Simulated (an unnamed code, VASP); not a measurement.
**Two plane-wave programs on Hf4B3**

INCAR

```
SYSTEM = Hf4B3
ALGO     = Fast           ! electronic algorithm
EDIFF    = 1E-7           ! SCF threshold, eV
EDIFFG   = -0.01          ! ionic threshold
ENCUT    = 600            ! plane-wave cutoff, eV
GGA      = PE             ! functional
IBRION   = 2              ! ionic algorithm
ISIF     = 3              ! what is computed and relaxed
ISMEAR   = 0              ! smearing method
LASPH    = .TRUE.         ! aspherical terms in the spheres
LCHARG   = .FALSE.        ! write CHGCAR
LREAL    = .FALSE.        ! projectors in reciprocal space
LWAVE    = .FALSE.        ! write WAVECAR
NELM     = 60             ! most SCF steps
NSW      = 100            ! ionic steps
PREC     = Accurate       ! precision mode
SIGMA    = 0.1            ! smearing width, eV
```

File KPOINTS:

```
k-points
0
G
  10 10 10
  0 0 0
```

The input POSCAR:

```
Hf4B3
1.0
   -2.3953118177      2.3953118177      4.8082583321
    2.3953118177     -2.3953118177      4.8082583321
    2.3953118177      2.3953118177     -4.8082583321
Hf B
4 3
Direct
    0.0000000000      0.5000000000      0.5000000000
    0.2541805816      0.2541805816      0.0000000000
    0.5000000000      0.0000000000      0.5000000000
    0.7458194184      0.7458194184      0.0000000000
    0.2500000000      0.7500000000      0.5000000000
    0.5000000000      0.5000000000      0.0000000000
    0.7500000000      0.2500000000      0.5000000000
```

Input for the unnamed code:

```yaml
crystal:
  lattice:
    - [-2.3953118177, 2.3953118177, 4.8082583321]
    - [2.3953118177, -2.3953118177, 4.8082583321]
    - [2.3953118177, 2.3953118177, -4.8082583321]
  atoms:
    - { symbol: Hf, position: [0.0, 0.5, 0.5] }
    - { symbol: Hf, position: [0.2541805816, 0.2541805816, 0.0] }
    - { symbol: Hf, position: [0.5, 0.0, 0.5] }
    - { symbol: Hf, position: [0.7458194184, 0.7458194184, 0.0] }
    - { symbol: B, position: [0.25, 0.75, 0.5] }
    - { symbol: B, position: [0.5, 0.5, 0.0] }
    - { symbol: B, position: [0.75, 0.25, 0.5] }
basis:
  ecutwfc: 420
kpoints:
  mp_grid: { grid: [10, 10, 10] }
hamiltonian:
  xc: pbe
scf:
  occupations: { method: gaussian, width: 0.1 }
output:
  forces: true
  stress: true
  eigenvalues: true
relax:
  adjacent_minimum: "off"
  f_tol: 0.01
  max_steps: 80
  cell: { stress_tol: 0.05 }
```

Change from the starting cell: species swapped into the Ti3O4 type (I4/mmm, No. 139).

Alike in both runs: task relaxation of cell and atoms; functional PBE; k mesh 10 × 10 × 10; occupations gaussian, width 0.1 eV; no spin polarisation.

|  | VASP | unnamed code |
| --- | --- | --- |
| version | VASP 6.6.1 | unnamed code |
| potentials or method | VASP PAW PBE potentials, release 64 (Hf_pv, B) | scalar-relativistic, plane waves, PAW |
| plane-wave cutoff (eV) | 600 | 420 |
| valence electrons in the cell | 49 | 113 |

|  | VASP | unnamed code | unnamed code less VASP |
| --- | --- | --- | --- |
| gap on the k mesh at the Fermi level, each at its own relaxed structure (eV) | none | none | - |
| relaxed volume (Å³/atom) | 15.75 | 15.75 | +0.005 |
| relaxed length of the cell vector where the two differ most in proportion (Å) | 5.873 | 5.874 | +0.0011 |

A gap of «none» marks a metal or a gap that the smearing closes. VASP's potentials hold 49 valence electrons a cell and the unnamed code's 113, so a difference there can come from the potentials and not from the codes.

Spin-orbit coupling is off throughout.

Time and hardware:

- unnamed code: 162 s of wall time on 1 thread of an AMD EPYC 7R43 (Zen 3), started by `dft run input.yaml --threads 1 --pin off --max-ram 2560MiB --backend cpu --events-out ev --progress --plain --runs-dir out`.

Each run was timed once on a shared host, so it is rough. The unnamed code's time covers its whole relaxation, of 5 steps. The unnamed code was a development build. These times show the scale of the cost.
